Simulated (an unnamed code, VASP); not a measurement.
## One calculation of Al4Cu, two programs

```xyz
10
Lattice="0.0000 -2.8332 0.0000 5.6663 0.0000 0.0000 -1.4166 1.4166 9.5563" Properties=species:S:1:pos:R:3 pbc="T T T"
Al    1.4166   -1.4166    1.6826
Al    4.2497   -1.4166    1.6826
Al    0.0000    0.0000    3.7475
Al    2.8332    0.0000    3.7475
Al    1.4166   -1.4166    5.8088
Al    4.2497   -1.4166    5.8088
Al    0.0000    0.0000    7.8737
Al    2.8332    0.0000    7.8737
Cu    2.8332   -2.8332    0.0000
Cu    4.2497   -1.4166    9.5563
```

Alike in both runs: task single point; functional PBE; k mesh 8 × 4 × 8; occupations gaussian, width 0.2 eV; no spin polarisation.

```csv
,VASP,unnamed code
version,VASP 6.6.1,unnamed code
potentials or method,"VASP PAW PBE potentials, release 64 (Al, Cu)","scalar-relativistic, plane waves, PAW"
plane-wave cutoff (eV),520,420
valence electrons in the cell,46,62
```

|  | VASP | unnamed code | unnamed code less VASP |
| --- | --- | --- | --- |
| gap on the k mesh at the Fermi level (eV) | none | none | - |
| pressure (GPa) | 0.3 | 0.1 | -0.20 |
| traceless stress, the component that is largest in VASP (GPa) | -1.22 | -1.26 | -0.037 |
| rms of the force components (eV/Å) | 0.089 | 0.086 | -0.0026 |

Atom by atom the forces differ by 0.008 eV/Å (rms over components). A gap of «none» marks a metal or a gap that the smearing closes. VASP's potentials hold 46 valence electrons a cell and the unnamed code's 62, so a difference there can come from the potentials and not from the codes.

Time and hardware:

- unnamed code: 27 s of wall time on 1 thread of an Intel Xeon at 2.7 GHz, started by `dft run input.yaml --threads 1 --pin off --max-ram 2560MiB --backend cpu --events-out ev --progress --plain --runs-dir out`.

Each time is that of a single run on a host shared with other jobs, which can slow it. A time includes anything else that the run computed. The unnamed code was a development build.
